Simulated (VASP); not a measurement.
Ta:

```xyz
1
Lattice="-1.6513 1.6513 1.6513 1.6513 -1.6513 1.6513 1.6513 1.6513 -1.6513" Properties=species:S:1:pos:R:3 pbc="T T T"
Ta    0.0000    0.0000    0.0000
```

Base run:

```yaml
Program: VASP 6.6.1
Functional: PBE
Potentials_or_basis: VASP PAW PBE potentials, release 64 (Ta_pv)
Cutoff: 500 eV
k_mesh: 13 × 13 × 13
Occupations: gaussian, width 0.05 eV
Spin: no spin polarisation
```

Its results: band gap on the k mesh zero (an odd number of electrons rules out a gap without spin polarisation); pressure 4.0 GPa.

**Question.** The run is repeated on the same cell with these changes: occupations from gaussian, width 0.05 eV to gaussian, width 0.25 eV. What comes out?

**Answer.** Band gap on the k mesh zero (an odd number of electrons rules out a gap without spin polarisation); pressure 3.5 GPa.

Caveats: the cell stands under pressure; spin-orbit coupling is left out, which moves the levels of the heavy elements; so wide a smearing shifts energies and pressures (at least some runs).

Timing: of two timed runs behind this (PBE single point), the shorter took 9.3 s of wall time and the longer 10 s, on one MPI rank of Intel Xeon 8259CL. Launch command: `mpirun -np 1 vasp_std > vasp.out`. The hosts were shared with other jobs.
